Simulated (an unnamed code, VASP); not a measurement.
# Hf: VASP beside the unnamed code

The input INCAR:

```
ALGO = Normal
EDIFF = 1E-7
EDIFFG = -0.001
ENCUT = 500
GGA_COMPAT = False
IBRION = 2
ISIF = 3
ISMEAR = -1
LASPH = True
LCHARG = False
LREAL = False
LWAVE = False
NELM = 120
NELMIN = 4
NSW = 80
PREC = Accurate
SIGMA = 0.15
```

Contents of KPOINTS:

```
k-points
0
Gamma
  12 12 12
```

The input POSCAR:

```
Hf
1.0
    0.0000000000      2.1774274017      2.1774274017
    2.1774274017      0.0000000000      2.1774274017
    2.1774274017      2.1774274017      0.0000000000
Hf
1
Direct
    0.0000000000      0.0000000000      0.0000000000
```

Input for the unnamed code:

```yaml
crystal:
  lattice:
    - [0.0, 2.1774274017, 2.1774274017]
    - [2.1774274017, 0.0, 2.1774274017]
    - [2.1774274017, 2.1774274017, 0.0]
  atoms:
    - { symbol: Hf, position: [0.0, 0.0, 0.0] }
basis:
  ecutwfc: 420
kpoints:
  mp_grid: { grid: [12, 12, 12] }
hamiltonian:
  xc: lda
  pseudopotentials: { kind: paw, paw: { folder: soft_1 } }
scf:
  occupations: { method: fermi_dirac, width: 0.15 }
output:
  forces: true
  stress: true
  eigenvalues: true
relax:
  adjacent_minimum: "off"
  f_tol: 0.001
  max_steps: 60
  cell: { stress_tol: 0.01 }
```

Alike in both runs: task relaxation of cell and atoms; functional LDA; k mesh 12 × 12 × 12; occupations fermi-dirac, width 0.15 eV; no spin polarisation.

```csv
,VASP,unnamed code
version,VASP 6.6.1,unnamed code
potentials or method,"VASP PAW LDA potentials, release 64 (Hf_pv)","scalar-relativistic, plane waves, PAW"
plane-wave cutoff (eV),500,420
valence electrons in the cell,10,26
```

```csv
,VASP,unnamed code,unnamed code less VASP
"gap on the k mesh at the Fermi level, each at its own relaxed structure (eV)",none,none,-
relaxed volume (Å³/atom),20.80,20.80,-0.002
relaxed length of the cell vector where the two differ most in proportion (Å),3.087,3.087,-0.0001
```

The unnamed code warns that its potentials were made for another functional, while VASP's fit it. LDA's correlation is that of Perdew and Zunger in VASP and of Perdew and Wang (1992) in the unnamed code. A gap of «none» marks a metal or a gap that the smearing closes. VASP's potentials hold 10 valence electrons a cell and the unnamed code's 26, so a difference there can come from the potentials and not from the codes.

Spin-orbit coupling is off throughout.

Run times:

|  | VASP | unnamed code |
| --- | --- | --- |
| wall time | not given | 3.2 s |
| run on | 1 core | 2 threads |
| processor | Intel Xeon 8259CL | Intel Xeon at 2.3 GHz |
| launch command | `mpirun -np 1 vasp_std > vasp.out` | `dft run input.yaml --threads 2 --pin off --max-ram 6144MiB --backend cpu --events-out ev --progress --plain --runs-dir out` |

Each time is that of a single run on a host shared with other jobs, which can slow it. The unnamed code's time covers its whole relaxation, of 4 steps. The unnamed code was a development build. These times show the scale of the cost.
